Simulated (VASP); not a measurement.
# Al3Ru2 (P6_3/m) in VASP: notebook

Al3Ru2 is run at these levels: PBE; tasks: relaxation of cell and atoms, single point.

Program: VASP 6.6.1. These are calculated values, not measurements. Logs are shortened: lines on timing, memory, paths and dates and some standing lists are left out, and cuts for length are marked.

**1. The cell of the first run**

It takes space group P6_3/m (No. 176, hexagonal). Conventional cell: a = 7.104 Å, b = 7.104 Å, c = 3.546 Å, α = 90.00°, β = 90.00°, γ = 120.00°. Within 3.4 Å of Al (site symmetry m) lie 5 Ru at 2.58 to 2.85 Å and 8 Al at 3.04 to 3.25 Å. Ru (site symmetry -3) has 2 Ru at 1.77 Å within 2.4 Å. Ru (site symmetry -6) has 9 Al at 2.58 to 2.85 Å within 3.4 Å.

The cell was built from a structure type or drawn by symmetry, and may not be a known phase.

**2. Relaxation of cell and atoms, PBE**

The input, INCAR:

```
PREC = Accurate
ENCUT = 600
EDIFF = 1E-7
ISMEAR = 0
SIGMA = 0.1
LREAL = F
LASPH = T
NELM = 100
ALGO = Fast
ISIF = 3
LWAVE = F
LCHARG = F
GGA = PE
IBRION = 2
NSW = 90
EDIFFG = -0.04
```

The input, KPOINTS:

```
regular mesh
0
Gamma
  3 3 6
```

The input, POSCAR:

```
Al3Ru2
1.0
    7.1044020700      0.0000000000      0.0000000000
   -3.5522010300      6.1525926700      0.0000000000
    0.0000000000      0.0000000000      3.5463370700
Al Ru
6 4
Direct
    0.3847000000      0.0915000000      0.2500000000
    0.2932000000      0.3847000000      0.7500000000
    0.9085000000      0.2932000000      0.2500000000
    0.6153000000      0.9085000000      0.7500000000
    0.7068000000      0.6153000000      0.2500000000
    0.0915000000      0.7068000000      0.7500000000
    0.0000000000      0.0000000000      0.0000000000
    0.0000000000      0.0000000000      0.5000000000
    0.3333333300      0.6666666700      0.2500000000
    0.6666666700      0.3333333300      0.7500000000
```

Potentials or basis: VASP PAW PBE potentials, release 64 (Al, Ru_pv).

Run with:

```sh
cat potpaw_PBE.64/Al/POTCAR potpaw_PBE.64/Ru_pv/POTCAR > POTCAR
mpirun -np 1 vasp_std > vasp.out
```

OUTCAR:

```text
PREC = Accurate
   ENCUT = 600
   EDIFF = 1E-7
   ISMEAR = 0
   LREAL = F
   LASPH = T
   NELM = 100
   ISIF = 3
   GGA = PE
   IBRION = 2
   NSW = 90
   EDIFFG = -0.04

 ion  position               nearest neighbor table
   1  0.385  0.092  0.250-  10 2.58  10 2.58   7 2.63   8 2.63   9 2.85   2 3.04   2 3.04   6 3.04
                             6 3.04   4 3.11   4 3.11   5 3.25   3 3.25
   2  0.293  0.385  0.750-   9 2.58   9 2.58   7 2.63   8 2.63  10 2.85   1 3.04   1 3.04   3 3.04
                             3 3.04   5 3.11   5 3.11   6 3.25   4 3.25
   3  0.908  0.293  0.250-  10 2.58  10 2.58   7 2.63   8 2.63   9 2.85   4 3.04   4 3.04   2 3.04
                             2 3.04   6 3.11   6 3.11   5 3.25   1 3.25
   4  0.615  0.908  0.750-   9 2.58   9 2.58   7 2.63   8 2.63  10 2.85   5 3.04   5 3.04   3 3.04
                             3 3.04   1 3.11   1 3.11   2 3.25   6 3.25
   5  0.707  0.615  0.250-  10 2.58  10 2.58   7 2.63   8 2.63   9 2.85   4 3.04   4 3.04   6 3.04
                             6 3.04   2 3.11   2 3.11   3 3.25   1 3.25
   6  0.092  0.707  0.750-   9 2.58   9 2.58   7 2.63   8 2.63  10 2.85   1 3.04   1 3.04   5 3.04
                             5 3.04   3 3.11   3 3.11   2 3.25   4 3.25
   7  0.000  0.000  0.000-   8 1.77   8 1.77   3 2.63   6 2.63   5 2.63   2 2.63   1 2.63   4 2.63

   8  0.000  0.000  0.500-   7 1.77   7 1.77   3 2.63   6 2.63   5 2.63   2 2.63   1 2.63   4 2.63

   9  0.333  0.667  0.250-   6 2.58   6 2.58   4 2.58   4 2.58   2 2.58   2 2.58   1 2.85   3 2.85
                             5 2.85
  10  0.667  0.333  0.750-   3 2.58   3 2.58   1 2.58   1 2.58   5 2.58   5 2.58   4 2.85   6 2.85
                             2 2.85

  LATTYP: Found a hexagonal cell.
 ALAT       =     7.1044020700
 C/A-ratio  =     0.4991746012

  Lattice vectors:

 A1 = (   7.1044020700,   0.0000000000,   0.0000000000)
 A2 = (  -3.5522010300,   6.1525926700,   0.0000000000)
 A3 = (   0.0000000000,   0.0000000000,   3.5463370700)

Analysis of symmetry for initial positions (statically):
=====================================================================
 Subroutine PRICEL returns:
 Original cell was already a primitive cell.

 Routine SETGRP: Setting up the symmetry group for a
 hexagonal supercell.

 Subroutine GETGRP returns: Found 12 space group operations
 (whereof  6 operations were pure point group operations)
 out of a pool of 24 trial point group operations.

The static configuration has the point symmetry S_6 .
 The point group associated with its full space group is C_6h.

Analysis of symmetry for dynamics (positions and initial velocities):
=====================================================================
 Subroutine PRICEL returns:
[... 156 lines left out ...]
 number of electron      74.0000006 magnetization

 Free energy of the ion-electron system (eV)
  ---------------------------------------------------
  ext. energy  EPLUGINS =         0.00000000
  ---------------------------------------------------
  free energy    TOTEN  =       -48.02623398 eV

  energy without entropy =      -47.98628436  energy(sigma->0) =      -48.00625917

------------------------ aborting loop because EDIFF is reached ----------------------------------------

  FORCE on cell =-STRESS in cart. coord.  units (eV):
  Direction    XX          YY          ZZ          XY          YZ          ZX
  --------------------------------------------------------------------------------------
  -------------------------------------------------------------------------------------
  Total        1.0892792      1.0892792     99.9514863      0.0000001      0.0000000      0.0000000
  in kB       11.2585926     11.2585926   1033.0804218      0.0000010      0.0000000      0.0000000
  external PRESSURE =     351.8658690 kB  Pullay stress =       0.0000000 kB
[... 31 lines left out ...]
--------------------------------------- Ionic step        2  -------------------------------------------

 number of electron      73.9999933 magnetization

 E-fermi :   4.7017     XC(G=0):  -9.7004

 val. band max:        4.6908527463   @ k =   0.0000   0.0000   0.0000
 cond. band min:       4.7109821940   @ k =   0.0000   0.0000   0.1667
 fundamental gap:      0.0201294478
 Fermi energy:         4.7016685210

 k-point     1 :       0.0000    0.0000    0.0000
  band No.  band energies     occupation
      1     -37.9657      2.00000
      2     -37.3087      2.00000
      3     -37.3087      2.00000
      4     -37.3056      2.00000
      5     -37.2357      2.00000
      6     -37.2357      2.00000
[... 553 lines left out ...]
     43       6.0520      0.00000
     44       6.0520      0.00000

------------------------ aborting loop EDIFF was not reached (unconverged)  ----------------------------

  FORCE on cell =-STRESS in cart. coord.  units (eV):
  Direction    XX          YY          ZZ          XY          YZ          ZX
  --------------------------------------------------------------------------------------
  -------------------------------------------------------------------------------------
  Total      -29.8810155    -29.8810155    -34.4416340     -0.0000002     -0.0000000      0.0000000
  in kB     -206.1973870   -206.1973870   -237.6684597     -0.0000014     -0.0000000      0.0000000
  external PRESSURE =    -216.6877446 kB  Pullay stress =       0.0000000 kB
[... 69 lines left out ...]
  FREE ENERGIE OF THE ION-ELECTRON SYSTEM (eV)
  ---------------------------------------------------
  free  energy   TOTEN  =       -57.1870840759 eV

  energy  without entropy=      -57.1674462845  energy(sigma->0) =      -57.17726518

[... ionic steps 4 to 13 ...]

--------------------------------------- Ionic step       14  -------------------------------------------

 number of electron      73.9999968 magnetization

------------------------ aborting loop because EDIFF is reached ----------------------------------------
[... 83 lines left out ...]
--------------------------------------- Ionic step       16  -------------------------------------------

 number of electron      73.9999968 magnetization

 Free energy of the ion-electron system (eV)
  ---------------------------------------------------
  ext. energy  EPLUGINS =         0.00000000
  ---------------------------------------------------
  free energy    TOTEN  =       -59.87602509 eV

  energy without entropy =      -59.85230196  energy(sigma->0) =      -59.86416353

 E-fermi :   8.6880     XC(G=0): -11.2763

 val. band max:        8.5918441231   @ k =   0.3333   0.3333   0.0000
 cond. band min:       8.7037305069   @ k =   0.3333   0.0000   0.5000
 fundamental gap:      0.1118863838
 Fermi energy:         8.6880165519

 k-point     1 :       0.0000    0.0000    0.0000
  band No.  band energies     occupation
      1     -36.0269      2.00000
      2     -33.9679      2.00000
      3     -33.9679      2.00000
      4     -33.6032      2.00000
      5     -33.6032      2.00000
      6     -33.2754      2.00000
[... 590 lines left out ...]
  FREE ENERGIE OF THE ION-ELECTRON SYSTEM (eV)
  ---------------------------------------------------
  free  energy   TOTEN  =       -59.8760250948 eV

  energy  without entropy=      -59.8523019596  energy(sigma->0) =      -59.86416353

 reached required accuracy - stopping structural energy minimisation
```

CONTCAR:

```text
Al3Ru2
   1.00000000000000
     6.4484626556512588    0.0000000521079469   -0.0000000000000000
    -3.2242313694137610    5.5845324481619540    0.0000000000000000
     0.0000000000000000   -0.0000000000000000    4.4638449718867994
  Al              Ru
     6     4
Direct
     0.4107541174100264    0.0863939992624151    0.2500000000000000
     0.3243601181480811    0.4107541174100384    0.7500000000000000
     0.9136060007380544    0.3243601181476232    0.2500000000000000
     0.5892458825899736    0.9136060007375849    0.7500000000000000
     0.6756398818519191    0.5892458825899614    0.2500000000000000
     0.0863939992619454    0.6756398818523764    0.7500000000000000
     0.0000000000000000    0.0000000000000000    1.0000000000000000
     0.0000000000000000    0.0000000000000000    0.5000000000000000
     0.3333333300000021    0.6666666699999979    0.2500000000000000
     0.6666666699999979    0.3333333300000021    0.7500000000000000

  0.00000000E+00  0.00000000E+00  0.00000000E+00
  0.00000000E+00  0.00000000E+00  0.00000000E+00
  0.00000000E+00  0.00000000E+00  0.00000000E+00
  0.00000000E+00  0.00000000E+00  0.00000000E+00
  0.00000000E+00  0.00000000E+00  0.00000000E+00
  0.00000000E+00  0.00000000E+00  0.00000000E+00
  0.00000000E+00  0.00000000E+00  0.00000000E+00
  0.00000000E+00  0.00000000E+00  0.00000000E+00
  0.00000000E+00  0.00000000E+00  0.00000000E+00
  0.00000000E+00  0.00000000E+00  0.00000000E+00
```

It took 19 min on 1 thread of Intel Xeon 6975P-C (Granite Rapids), shared host; peak memory 0.41 GiB.

What came out:

```yaml
Free_energy: -59.8760 eV
Relaxed_volume: 16.08 Å³/atom
Relaxed_cell: a = 6.448 Å, b = 6.448 Å, c = 4.464 Å, α = 90.00°, β = 90.00°, γ = 120.00°
Space_group_after_relaxing_to_0.1_Å: P6_3/m (No. 176)
Energy_gained_by_relaxing: 1185.0 meV/atom
Ionic_steps: 16
Pressure_after_relaxing: -0.1 GPa
Largest_force_after_relaxing: 0.009 eV/Å
Band_gap_on_the_k_mesh: zero (bands 37 and 38 overlap by 1.59 eV)
```

Forces on the atoms (eV/Å):
```
Al  -0.003 -0.008  0.000
Al   0.006 -0.007  0.000
Al   0.008  0.002  0.000
Al   0.003  0.008  0.000
Al  -0.006  0.007  0.000
Al  -0.008 -0.002  0.000
Ru   0.000  0.000  0.000
Ru   0.000  0.000  0.000
Ru   0.000  0.000  0.000
Ru   0.000  0.000  0.000
```

The path:
| step | energy change (eV) | largest force (eV/Å) | pressure (GPa) | volume (Å³) |
| --- | --- | --- | --- | --- |
| 1 | 0.0000 | 1.3593 | 35.19 | 155.01 |
| 2 | -4.6062 | 0.5960 | -21.67 | 232.18 |
| 3 | -9.1609 | 0.6749 | -12.83 | 192.20 |
| 4 | -9.2044 | 0.6989 | -11.56 | 190.11 |
| 5 | -9.2107 | 0.7128 | -10.75 | 188.90 |
| 6 | -11.3567 | 1.1315 | -1.06 | 164.49 |
| 7 | -11.4554 | 1.1652 | 3.31 | 158.93 |
| 8 | -11.7420 | 0.3306 | -0.41 | 161.22 |
| 9 | -11.7431 | 0.2814 | -0.61 | 161.36 |
| 10 | -11.7920 | 0.1896 | 0.25 | 160.15 |
| 11 | -11.8174 | 0.1688 | 1.57 | 158.46 |
| 12 | -11.8359 | 0.2059 | -0.80 | 161.18 |
| 13 | -11.8367 | 0.1973 | -0.41 | 160.71 |
| 14 | -11.8466 | 0.1019 | -0.10 | 160.55 |
| 15 | -11.8485 | 0.0425 | 0.12 | 160.44 |
| 16 | -11.8498 | 0.0085 | -0.15 | 160.75 |

Final structure:
```
Al Ru
1.0
     6.44846    0.00000    0.00000
    -3.22423    5.58453    0.00000
     0.00000    0.00000    4.46384
Al Ru
6 4
Direct
  0.41075 0.08639 0.25000
  0.32436 0.41075 0.75000
  0.91361 0.32436 0.25000
  0.58925 0.91361 0.75000
  0.67564 0.58925 0.25000
  0.08639 0.67564 0.75000
  0.00000 0.00000 0.00000
  0.00000 0.00000 0.50000
  0.33333 0.66667 0.25000
  0.66667 0.33333 0.75000
```

Levels at points of the mesh, in eV from the Fermi level:
```csv
k point,band 34,band 35,band 36,band 37,band 38,band 39,band 40,band 41
"(0.00, 0.00, 0.00)",-0.59,-0.59,-0.36,-0.36,1.21,1.48,1.67,1.67
"(0.00, 0.00, 0.50)",-1.24,-1.24,-1.24,-0.83,-0.83,-0.39,-0.39,-0.39
```

Caveat: a cell axis changed by over 15 % at a fixed basis, so the end point is rough.

**3. Single point, PBE**

This run uses another cell than the first one, of 16.07 Å³/atom.

The input, INCAR:

```
SYSTEM = Al3Ru2
  PREC = Accurate
  ENCUT = 520
  EDIFF = 1E-6
  ISMEAR = 0
  SIGMA = 0.1
  LREAL = .False.
  LASPH = .True.
  NELM = 60
  ALGO = Fast
  ISIF = 2
  LWAVE = .False.
  LCHARG = .False.
  GGA = PE
  NBANDS = 48
```

The input, KPOINTS:

```
regular mesh
0
Gamma
  6 6 8
  0 0 0
```

The input, POSCAR:

```
Al3Ru2
1.0
    6.3958433392      0.0000000000      0.0000000000
   -3.1979216696      5.5389628104      0.0000000000
    0.0000000000      0.0000000000      4.5349334737
Al Ru
6 4
Direct
    0.4095056747      0.0882515736      0.2500000000
    0.3212541011      0.4095056747      0.7500000000
    0.9117484264      0.3212541011      0.2500000000
    0.5904943253      0.9117484264      0.7500000000
    0.6787458989      0.5904943253      0.2500000000
    0.0882515736      0.6787458989      0.7500000000
    0.0000000000      0.0000000000      0.0000000000
    0.0000000000      0.0000000000      0.5000000000
    0.3333333333      0.6666666667      0.2500000000
    0.6666666667      0.3333333333      0.7500000000
```

Potentials or basis: VASP PAW PBE potentials, release 64 (Al, Ru_pv).

Run with:

```sh
cat potpaw_PBE.64/Al/POTCAR potpaw_PBE.64/Ru_pv/POTCAR > POTCAR
mpirun -np 1 vasp_std > vasp.out
```

Wall time 2.4 min (1 thread of Intel Xeon 6975P-C (Granite Rapids), shared host); peak memory 0.41 GiB.

Results (log left out):

* Free energy: -59.8605 eV
* Pressure: 0.0 GPa
* Largest force: 0.007 eV/Å
* Band gap on the k mesh: zero (bands 37 and 38 overlap by 1.57 eV)

Forces on the atoms (eV/Å):
```
Al   0.000  0.007  0.000
Al  -0.006  0.004  0.000
Al  -0.006 -0.003  0.000
Al   0.000 -0.007  0.000
Al   0.006 -0.004  0.000
Al   0.006  0.003  0.000
Ru   0.000  0.000  0.000
Ru   0.000  0.000  0.000
Ru   0.000  0.000  0.000
Ru   0.000  0.000  0.000
```

Stress tensor (GPa, compression positive):
```
-0.07  0.00  0.00
 0.00 -0.07  0.00
 0.00  0.00  0.13
```

Levels at points of the mesh, in eV from the Fermi level:
| k point | band 34 | band 35 | band 36 | band 37 | band 38 | band 39 | band 40 | band 41 |
| --- | --- | --- | --- | --- | --- | --- | --- | --- |
| (0.00, 0.00, 0.00) | -0.59 | -0.59 | -0.29 | -0.29 | 1.09 | 1.43 | 1.53 | 1.53 |
| (0.50, 0.00, 0.00) | -0.35 | -0.25 | 0.04 | 0.53 | 0.93 | 1.31 | 1.52 | 1.53 |
| (0.00, 0.00, 0.50) | -1.21 | -1.21 | -1.21 | -0.79 | -0.79 | -0.31 | -0.31 | -0.31 |
| (0.50, 0.00, 0.50) | -1.61 | -1.21 | -1.21 | -1.01 | -1.01 | 0.18 | 0.18 | 1.52 |

**4. Single point, PBE, collinear spin, ferromagnetic start**

This run uses another cell than the first one, of 16.07 Å³/atom.

The input, INCAR:

```
SYSTEM = Al3Ru2
  ALGO = Normal
  EDIFF = 1E-6
  ENCUT = 520
  GGA = PE
  ISIF = 2
  ISMEAR = 0
  ISPIN = 2
  LASPH = .True.
  LCHARG = .True.
  LELF = .True.
  LMAXMIX = 4
  LORBIT = 11
  LREAL = .False.
  LVHAR = .True.
  LWAVE = .False.
  MAGMOM = 0 0 0 0 0 0 1 1 1 1
  NBANDS = 52
  NELM = 150
  PREC = Accurate
  SIGMA = 0.1
```

The input, KPOINTS:

```
k-points
0
Gamma
  3 3 4
  0 0 0
```

The input, POSCAR:

```
Al3Ru2
1.0
    6.4537286613      0.0000000000      0.0000000000
   -3.2268643306      5.5890929698      0.0000000000
    0.0000000000      0.0000000000      4.4564055536
Al Ru
6 4
Direct
    0.4108317292      0.0860474870      0.2500000000
    0.3247842422      0.4108317292      0.7500000000
    0.9139525130      0.3247842422      0.2500000000
    0.5891682708      0.9139525130      0.7500000000
    0.6752157578      0.5891682708      0.2500000000
    0.0860474870      0.6752157578      0.7500000000
    0.0000000000      0.0000000000      0.0000000000
    0.0000000000      0.0000000000      0.5000000000
    0.3333333333      0.6666666667      0.2500000000
    0.6666666667      0.3333333333      0.7500000000
```

Run with:

```sh
cat potpaw_PBE.64/Al/POTCAR potpaw_PBE.64/Ru_pv/POTCAR > POTCAR
mpirun -np 1 vasp_std > vasp.out
```

It took 75 s on 1 thread of Intel Xeon 6975P-C (Granite Rapids), shared host; peak memory 0.39 GiB.

The run converged. Its results:

* Free energy: -59.8835 eV
* Pressure: 0.4 GPa
* Largest force: 0.076 eV/Å
* Band gap on the k mesh: zero (filled and empty bands overlap)
* Net moment: 0.00 μB per cell
* Valence electrons inside the program's atomic spheres: Al 0.76; Ru 12.95, 12.80 (each value once)

Forces on the atoms (eV/Å):
```
Al  -0.052 -0.056  0.000
Al   0.022 -0.073  0.000
Al   0.074 -0.017  0.000
Al   0.052  0.056  0.000
Al  -0.022  0.073  0.000
Al  -0.074  0.017  0.000
Ru   0.000  0.000  0.000
Ru   0.000  0.000  0.000
Ru   0.000  0.000  0.000
Ru   0.000  0.000  0.000
```

Stress tensor (GPa, compression positive):
```
0.07 0.00 0.00
0.00 0.07 0.00
0.00 0.00 0.95
```

Levels at points of the mesh, in eV from the Fermi level:
Spin up:
```csv
k point,band 33,band 34,band 35,band 36,band 37,band 38,band 39,band 40,band 41,band 42
"(0.00, 0.00, 0.00)",-0.79,-0.64,-0.64,-0.43,-0.43,1.18,1.43,1.63,1.63,2.60
"(0.00, 0.00, 0.50)",-1.30,-1.30,-1.30,-1.30,-0.89,-0.89,-0.46,-0.46,-0.46,-0.46
```
Spin down:
```
           k point  band 34  band 35  band 36  band 37  band 38  band 39  band 40  band 41
(0.00, 0.00, 0.00)    -0.64    -0.64    -0.43    -0.43     1.18     1.43     1.63     1.63
(0.00, 0.00, 0.50)    -1.30    -1.30    -1.30    -0.89    -0.89    -0.46    -0.46    -0.46
```

Caveat: the k points lie up to 0.37 Å⁻¹ apart, too coarse for converged energies and pressures of a metal.

**5. Summary**

```tsv
task	spin	cell	k mesh	cutoff (eV)	gap on the mesh (eV)	pressure (GPa)	largest force (eV/Å)
relaxation of cell and atoms	off	relaxed from a = 7.104, b = 7.104, c = 3.546 Å, angles 90.0, 90.0, 120.0°, 10 atoms, atomic positions A	3 × 3 × 6	600	none	-0.1	0.01
single point	off	a = 6.396, b = 6.396, c = 4.535 Å, angles 90.0, 90.0, 120.0°, 10 atoms, atomic positions B	6 × 6 × 8	520	none	0.0	0.01
single point	collinear, ferromagnetic start	a = 6.454, b = 6.454, c = 4.456 Å, angles 90.0, 90.0, 120.0°, 10 atoms, atomic positions C	3 × 3 × 4	520	none	0.4	0.08
```

Alike in all rows: level PBE; potentials or basis VASP PAW PBE potentials, release 64 (Al, Ru_pv); smearing gaussian 0.1 eV.

Caveats: some runs use coarse meshes; a cell axis changed by over 15 % at a fixed basis, so the end point is rough (at least some runs).

Total energies depend on the potentials used, so only differences within one code and one set of settings carry meaning.
